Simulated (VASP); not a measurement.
# Hf5Cl2 (P6/mmm) in VASP: single point with PBE

Aim: the single point of Hf5Cl2 with PBE.

Everything below comes from runs of VASP 6.6.1. Logs are shortened: lines on timing, memory, paths and dates and some standing lists are left out, and cuts for length are marked.

### Step 1. The cell of the first run

It takes space group P6/mmm (No. 191, hexagonal). Conventional cell: a = 4.917 Å, b = 4.917 Å, c = 9.600 Å, α = 90.00°, β = 90.00°, γ = 120.00°. Within 3.7 Å of Hf (site symmetry 3m) lie 7 Hf at 2.84 to 3.19 Å and 3 Cl at 3.20 Å. Hf (site symmetry 6/mmm) has 2 Cl at 2.92 Å and 12 Hf at 3.19 Å within 3.8 Å. Within 3.8 Å of Cl (site symmetry 6mm) lie 7 Hf at 2.92 to 3.20 Å and 1 Cl at 3.77 Å.

The cell was generated, and may not be a known phase.

### Step 2. Single point, PBE

Input file INCAR:

```
SYSTEM = Hf5Cl2
  ALGO = Normal
  EDIFF = 1E-6
  ENCUT = 500
  GGA = PE
  GGA_COMPAT = .FALSE.
  ISIF = 2
  ISMEAR = 0
  LASPH = .TRUE.
  LCHARG = .FALSE.
  LREAL = .FALSE.
  LWAVE = .FALSE.
  NBANDS = 41
  NELM = 120
  PREC = Accurate
  SIGMA = 0.2
```

Input file KPOINTS:

```
k-points
0
G
  4 4 2
  0 0 0
```

Input file POSCAR:

```
Hf5Cl2
1.0
    4.9166275236      0.0000000032      0.0000000000
   -2.4583137646      4.2579243348      0.0000000000
    0.0000000000      0.0000000000      9.5998917909
Hf Cl
5 2
Direct
    0.3333333333      0.6666666667      0.1505811109
    0.6666666667      0.3333333333      0.1505811109
    0.6666666667      0.3333333333      0.8494188891
    0.3333333333      0.6666666667      0.8494188891
    0.0000000000      0.0000000000      0.0000000000
    0.0000000000      0.0000000000      0.3037859368
    0.0000000000      0.0000000000      0.6962140632
```

Potentials or basis: VASP PAW PBE potentials, release 64 (Hf_pv, Cl).

Launch:

```
cat potpaw_PBE.64/Hf_pv/POTCAR potpaw_PBE.64/Cl/POTCAR > POTCAR
mpirun -np 1 vasp_std > vasp.out
```

OUTCAR:

```text
SYSTEM = Hf5Cl2
   EDIFF = 1E-6
   ENCUT = 500
   GGA = PE
   ISIF = 2
   ISMEAR = 0
   LASPH = .TRUE.
   LREAL = .FALSE.
   NELM = 120
   PREC = Accurate

 ion  position               nearest neighbor table
   1  0.333  0.667  0.151-   2 2.84   2 2.84   2 2.84   4 2.89   5 3.19   5 3.19   5 3.19   6 3.20
                             6 3.20   6 3.20
   2  0.667  0.333  0.151-   1 2.84   1 2.84   1 2.84   3 2.89   5 3.19   5 3.19   5 3.19   6 3.20
                             6 3.20   6 3.20
   3  0.667  0.333  0.849-   4 2.84   4 2.84   4 2.84   2 2.89   5 3.19   5 3.19   5 3.19   7 3.20
                             7 3.20   7 3.20
   4  0.333  0.667  0.849-   3 2.84   3 2.84   3 2.84   1 2.89   5 3.19   5 3.19   5 3.19   7 3.20
                             7 3.20   7 3.20
   5  0.000  0.000  0.000-   6 2.92   7 2.92   3 3.19   4 3.19   1 3.19   2 3.19   2 3.19   3 3.19
                             1 3.19   4 3.19   2 3.19   3 3.19   1 3.19   4 3.19
   6  0.000  0.000  0.304-   5 2.92   2 3.20   1 3.20   2 3.20   1 3.20   2 3.20   1 3.20
   7  0.000  0.000  0.696-   5 2.92   4 3.20   3 3.20   3 3.20   4 3.20   3 3.20   4 3.20

  LATTYP: Found a hexagonal cell.
 ALAT       =     4.9166275236
 C/A-ratio  =     1.9525359090

  Lattice vectors:

 A1 = (   4.9166275236,   0.0000000032,   0.0000000000)
 A2 = (  -2.4583137646,   4.2579243348,   0.0000000000)
 A3 = (   0.0000000000,   0.0000000000,   9.5998917909)

Analysis of symmetry for initial positions (statically):
=====================================================================
 Subroutine PRICEL returns:
 Original cell was already a primitive cell.

 Routine SETGRP: Setting up the symmetry group for a
 hexagonal supercell.

 Subroutine GETGRP returns: Found 24 space group operations
 (whereof 24 operations were pure point group operations)
 out of a pool of 24 trial point group operations.

The static configuration has the point symmetry D_6h.

Analysis of symmetry for dynamics (positions and initial velocities):
=====================================================================
 Subroutine PRICEL returns:
 Original cell was already a primitive cell.

 Routine SETGRP: Setting up the symmetry group for a
 hexagonal supercell.

 Subroutine GETGRP returns: Found 24 space group operations
 (whereof 24 operations were pure point group operations)
 out of a pool of 24 trial point group operations.

The dynamic configuration has the point symmetry D_6h.

 Subroutine INISYM returns: Found 24 space group operations
 (whereof 24 operations are pure point group operations),
 and found     1 'primitive' translations

[... 92 lines left out ...]
   NFREE  =      0    steps in history (QN), initial steepest desc. (CG)
   ISIF   =      2    stress and relaxation
   ISYM   =      2    0-nonsym 1-usesym 2-fastsym
   POTIM  = 0.5000    time-step for ionic-motion
   TEBEG  =    0.0;   TEEND  =   0.0 temperature during run
   PSTRESS=    0.0 pullay stress
   NELECT =      64.0000    total number of electrons
   NUPDOWN=      -1.0000    fix difference up-down
   EMIN   =  10.00;   EMAX   =-10.00  energy-range for DOS
   EFERMI =   0.00;   METHOD = LEGACY
   ISMEAR =     0;   SIGMA  =   0.20  broadening in eV -4-tet -1-fermi 0-gaus
   EFERMI_NEDOS =   21; number of points for ismear=-14 and -15
   IALGO  =     38    algorithm
   IMIX   =      4    mixing-type and parameters
     AMIX     =   0.40;   BMIX     =  1.00
     AMIX_MAG =   1.60;   BMIX_MAG =  1.00
  volume/ion in A,a.u.               =      28.71       193.74
  Fermi-wavevector in a.u.,A,eV,Ry     =   1.117955  2.112628 17.004877  1.249823
  Thomas-Fermi vector in A             =   2.254582
   LORBIT       =      0    0 simple, 1 ext, 2 COOP (PROOUT), +10 PAW based schemes
   GGA     = PE    functional components
   LHFCALC =     F    Hartree Fock is set to
   AEXX    =    0.0000 exact exchange contribution
   IVDW    =     0    specifies the selected vdW correction
   LEPSILON=     F    determine dielectric tensor
   LRPA    =     F    only Hartree local field effects (RPA)
 non-spin polarized calculation
 Gauss-broadening in eV      SIGMA  =   0.20
  energy-cutoff  :      500.00
  volume of cell :      200.97
 maximum number of plane-waves:      5123
 NGX is ok and might be reduce to    36

 number of electron      63.9999999 magnetization

 Free energy of the ion-electron system (eV)
  ---------------------------------------------------
  ext. energy  EPLUGINS =         0.00000000
  ---------------------------------------------------
  free energy    TOTEN  =       -51.05083473 eV

  energy without entropy =      -50.82917334  energy(sigma->0) =      -50.94000403

 E-fermi :   3.1225     XC(G=0):  -8.8809

 val. band max:        3.1186573070   @ k =   0.2500   0.2500   0.0000
 cond. band min:       3.1619663960   @ k =   0.2500   0.2500   0.5000
 fundamental gap:      0.0433090890
 Fermi energy:         3.1224784125

 k-point     1 :       0.0000    0.0000    0.0000
  band No.  band energies     occupation
      1     -27.8547      2.00000
      2     -27.6591      2.00000
      3     -27.6591      2.00000
      4     -27.6465      2.00000
      5     -27.6359      2.00000
      6     -27.5948      2.00000
[... 341 lines left out ...]
     40       5.4503      0.00000
     41       5.8194      0.00000

------------------------ aborting loop because EDIFF is reached ----------------------------------------

  FORCE on cell =-STRESS in cart. coord.  units (eV):
  Direction    XX          YY          ZZ          XY          YZ          ZX
  --------------------------------------------------------------------------------------
  -------------------------------------------------------------------------------------
  Total       -0.0455989     -0.0455989      0.0778072      0.0000000      0.0000000      0.0000000
  in kB       -0.3635240     -0.3635240      0.6202960      0.0000000      0.0000000      0.0000000
  external PRESSURE =      -0.0355840 kB  Pullay stress =       0.0000000 kB

 VOLUME and BASIS-vectors are now :
 -----------------------------------------------------------------------------
  energy-cutoff  :      500.00
  volume of cell :      200.97
      direct lattice vectors                 reciprocal lattice vectors
     4.916627524  0.000000003  0.000000000     0.203391450  0.117428108  0.000000000
    -2.458313765  4.257924335  0.000000000    -0.000000000  0.234856217  0.000000000
     0.000000000  0.000000000  9.599891791     0.000000000  0.000000000  0.104167841

 POSITION                                       TOTAL-FORCE (eV/Angst)
 -----------------------------------------------------------------------------------
     -0.00000      2.83862      1.44556         0.000000      0.000000     -0.016708
      2.45831      1.41931      1.44556        -0.000000     -0.000000     -0.016708
      2.45831      1.41931      8.15433        -0.000000      0.000000      0.016708
     -0.00000      2.83862      8.15433         0.000000     -0.000000      0.016708
      0.00000      0.00000      0.00000        -0.000000      0.000000      0.000000
      0.00000      0.00000      2.91631         0.000000      0.000000     -0.002326
      0.00000      0.00000      6.68358        -0.000000     -0.000000      0.002326
 -----------------------------------------------------------------------------------
    total drift:                                0.000000      0.000000      0.000000

  FREE ENERGIE OF THE ION-ELECTRON SYSTEM (eV)
  ---------------------------------------------------
  free  energy   TOTEN  =       -51.0508347282 eV

  energy  without entropy=      -50.8291733402  energy(sigma->0) =      -50.94000403
```

OSZICAR:

```text
N       E                     dE             d eps       ncg     rms          rms(c)
DAV:   1     0.333938167935E+03    0.33394E+03   -0.32808E+04   720   0.137E+03
DAV:   2    -0.273824592000E+02   -0.36132E+03   -0.34883E+03   803   0.339E+02
DAV:   3    -0.543773360768E+02   -0.26995E+02   -0.25721E+02   863   0.642E+01
DAV:   4    -0.555050937163E+02   -0.11278E+01   -0.11066E+01   848   0.137E+01
DAV:   5    -0.555489852874E+02   -0.43892E-01   -0.43777E-01   904   0.245E+00    0.876E+01
DAV:   6    -0.520467566182E+02    0.35022E+01   -0.10929E+01   768   0.130E+01    0.394E+01
DAV:   7    -0.516871733651E+02    0.35958E+00   -0.72527E+00   788   0.834E+00    0.153E+01
DAV:   8    -0.511145020980E+02    0.57267E+00   -0.49957E+00   796   0.569E+00    0.313E+00
DAV:   9    -0.510514411419E+02    0.63061E-01   -0.59214E-01   778   0.360E+00    0.159E+00
DAV:  10    -0.510454943247E+02    0.59468E-02   -0.70673E-02   851   0.115E+00    0.546E-01
DAV:  11    -0.510478893249E+02   -0.23950E-02   -0.52786E-03   789   0.329E-01    0.234E-01
DAV:  12    -0.510497239706E+02   -0.18346E-02   -0.14583E-03   750   0.141E-01    0.803E-02
DAV:  13    -0.510504358517E+02   -0.71188E-03   -0.55142E-04   789   0.701E-02    0.309E-02
DAV:  14    -0.510507694403E+02   -0.33359E-03   -0.31118E-04   751   0.606E-02    0.259E-02
DAV:  15    -0.510508201082E+02   -0.50668E-04   -0.76752E-05   808   0.294E-02    0.908E-03
DAV:  16    -0.510508326135E+02   -0.12505E-04   -0.15527E-05   646   0.141E-02    0.458E-03
DAV:  17    -0.510508343792E+02   -0.17657E-05   -0.25422E-06   679   0.550E-03    0.312E-03
DAV:  18    -0.510508347282E+02   -0.34905E-06   -0.45220E-07   504   0.271E-03
   1 F= -.51050835E+02 E0= -.50940004E+02  d E =-.221661E+00
```

stdout:

```text
POSCAR found type information on POSCAR HfCl
 POSCAR found :  2 types and       7 ions
 scaLAPACK will be used
 LDA part: xc-table for (Slater+PW92), standard interpolation
 POSCAR, INCAR and KPOINTS ok, starting setup
 FFT: planning ... GRIDC
 FFT: planning ... GRID_SOFT
 FFT: planning ... GRID
 WAVECAR not read
 entering main loop
```

Wall time 1.7 min (1 thread of Intel Xeon (Emerald Rapids), shared host); peak memory 0.3 GiB.

Results:

* Free energy: -51.0508 eV
* Pressure: 0.0 GPa
* Largest force: 0.017 eV/Å
* Band gap on the k mesh: zero (bands 32 and 33 overlap by 0.11 eV)

Forces on the atoms (eV/Å):
```
Hf   0.000  0.000 -0.017
Hf   0.000  0.000 -0.017
Hf   0.000  0.000  0.017
Hf   0.000  0.000  0.017
Hf   0.000  0.000  0.000
Cl   0.000  0.000 -0.002
Cl   0.000  0.000  0.002
```

Stress tensor (GPa, compression positive):
```
-0.04  0.00  0.00
 0.00 -0.04  0.00
 0.00  0.00  0.06
```

Levels at points of the mesh, in eV from the Fermi level:
| k point | band 30 | band 31 | band 32 | band 33 | band 34 | band 35 |
| --- | --- | --- | --- | --- | --- | --- |
| (0.00, 0.00, 0.00) | -0.42 | 0.08 | 0.08 | 0.30 | 0.40 | 0.72 |
| (0.50, 0.00, 0.00) | -0.66 | -0.28 | -0.17 | 0.08 | 0.21 | 1.10 |
| (0.00, 0.00, 0.50) | -0.44 | 0.10 | 0.10 | 0.42 | 0.63 | 0.69 |
| (0.50, 0.00, 0.50) | -0.68 | -0.26 | -0.09 | 0.19 | 0.21 | 0.98 |

Caveat: the k points lie up to 0.37 Å⁻¹ apart; spin-orbit coupling is left out, which moves the levels of the heavy elements; this functional lacks dispersion, which binds layers or chains, so the pressure and a relaxed spacing across them are unreliable.

The gap in the log of VASP goes by the Fermi energy; the results here count the filled bands.